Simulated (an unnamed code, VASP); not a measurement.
**Na: VASP beside the unnamed code**

File POSCAR:

```
Na
1.0
   -2.0839492028      2.0839492028      2.0839492028
    2.0839492028     -2.0839492028      2.0839492028
    2.0839492028      2.0839492028     -2.0839492028
Na
1
Direct
    0.0000000000      0.0000000000      0.0000000000
```

INCAR.step1

```
SYSTEM = Na
  PREC = Accurate
  ENCUT = 520
  ISMEAR = -1
  SIGMA = 0.1
  LREAL = .False.
  LASPH = .True.
  NELM = 80
  NBANDS = 10
  GGA = PE
  ALGO = Normal
  EDIFF = 1E-4
  LWAVE = .True.
  LCHARG = .False.
```

File INCAR.step2:

```
SYSTEM = Na
  PREC = Accurate
  ENCUT = 520
  EDIFF = 1E-7
  ISMEAR = -1
  SIGMA = 0.1
  LREAL = .False.
  LASPH = .True.
  NELM = 80
  ALGO = Normal
  ISIF = 2
  LWAVE = .False.
  LCHARG = .False.
  METAGGA = R2SCAN
  LMIXTAU = .True.
  NBANDS = 10
  ISTART = 1
```

Contents of KPOINTS:

```
Automatic mesh
0
Gamma
  17 17 17
  0 0 0
```

Input for the unnamed code:

```yaml
crystal:
  lattice:
    - [-2.0839492028, 2.0839492028, 2.0839492028]
    - [2.0839492028, -2.0839492028, 2.0839492028]
    - [2.0839492028, 2.0839492028, -2.0839492028]
  atoms:
    - { symbol: Na, position: [0.0, 0.0, 0.0] }
hamiltonian:
  xc: r2scan
  pseudopotentials:
    kind: paw
    paw:
      Na: "pseudopotentials/Na.paw"
basis:
  ecutwfc: 500
  fft_grid_basis: typed
kpoints:
  mp_grid: { grid: [17, 17, 17], shift: [0, 0, 0] }
magnetization:
  spin_polarized: false
scf:
  occupations: { method: fermi_dirac, width: 0.1 }
output:
  stress: true
```

Alike in both runs: task single point; functional r2SCAN; k mesh 17 × 17 × 17; occupations fermi-dirac, width 0.1 eV; no spin polarisation.

|  | VASP | unnamed code |
| --- | --- | --- |
| version | VASP 6.6.1 | unnamed code |
| potentials or method | VASP PAW PBE potentials, release 64 (Na_pv) | plane waves (500 eV) with PAW, scalar-relativistic |
| plane-wave cutoff (eV) | 520 | 500 |
| valence electrons in the cell | 7 | 9 |

|  | VASP | unnamed code | unnamed code less VASP |
| --- | --- | --- | --- |
| pressure (GPa) | 0.4 | 0.3 | -0.09 |

VASP's potentials were made for PBE, not for r2SCAN. With one functional, cell and mesh, what is left measures potentials, basis and numerics. VASP's potentials hold 7 valence electrons a cell and the unnamed code's 9, so a difference there can come from the potentials and not from the codes.
